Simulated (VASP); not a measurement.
Wanted: the native input for a VASP 6.6.1 run.

```yaml
Task: single point
Functional: r2SCAN
Potentials_or_basis: VASP PAW PBE potentials, release 64 (Cr_pv, O, S)
Cutoff: 520 eV
k_mesh: 12 × 12 × 1
Occupations: gaussian, width 0.01 eV
Spin: no spin polarisation
Dipole_correction: yes
Further_INCAR_settings: ALGO = Normal; EDIFF = 1e-06; NBANDS = 19
```

System: CrSO, a slab with vacuum.

```
CELL_PARAMETERS angstrom
2.81907 0.00000 0.00000
-1.40953 2.44139 0.00000
0.00000 0.00000 29.43492
ATOMIC_POSITIONS crystal
Cr 0.33333 0.66667 0.31130
O 0.66667 0.33333 0.34712
S 0.66667 0.33333 0.25886
```

The input as run:

POSCAR

```
CrSO
1.0
    2.8190687190      0.0000000000      0.0000000000
   -1.4095343595      2.4413851257      0.0000000000
    0.0000000000      0.0000000000     29.4349195984
Cr O S
1 1 1
Direct
    0.3333333333      0.6666666667      0.3112973840
    0.6666666667      0.3333333333      0.3471228743
    0.6666666667      0.3333333333      0.2588575996
```

INCAR.step1

```
ALGO = Normal
DIPOL = 0.5 0.5 0.306
EDIFF = 1E-4
ENCUT = 520
GGA = PE
IDIPOL = 3
ISMEAR = 0
LASPH = T
LCHARG = F
LDIPOL = T
LREAL = F
LWAVE = T
NBANDS = 19
NELM = 60
PREC = Accurate
SIGMA = 0.01
```

INCAR.step2

```
ALGO = Normal
DIPOL = 0.5 0.5 0.306
EDIFF = 1E-6
ENCUT = 520
IDIPOL = 3
ISIF = 2
ISMEAR = 0
ISTART = 1
LASPH = T
LCHARG = F
LDIPOL = T
LMIXTAU = T
LREAL = F
LWAVE = F
METAGGA = R2SCAN
NBANDS = 19
NELM = 60
PREC = Accurate
SIGMA = 0.01
```

KPOINTS

```
k-points
0
Gamma
  12 12 1
```

Potentials or basis: VASP PAW PBE potentials, release 64 (Cr_pv, O, S).

Launch:

```console
$ cat potpaw_PBE.64/Cr_pv/POTCAR potpaw_PBE.64/O/POTCAR potpaw_PBE.64/S/POTCAR > POTCAR
$ cp INCAR.step1 INCAR
$ mpirun -np 1 vasp_std > vasp.out
$ cp INCAR.step2 INCAR
$ mpirun -np 1 vasp_std > vasp.out
```

Results of the run:

```json
{
  "Largest force": "0.093 eV/Å",
  "Band gap on the k mesh": "0.18 eV (least direct gap 1.28 eV)"
}
```

Caveat: semilocal functionals underestimate gaps, and a narrow one can read as zero; the PAW data sets were made with another functional, which shifts forces and pressure a little; the run has no spin polarisation.

Run time: 20 min on 1 thread of Intel Xeon 8259CL (shared host), peak memory 0.44 GiB.
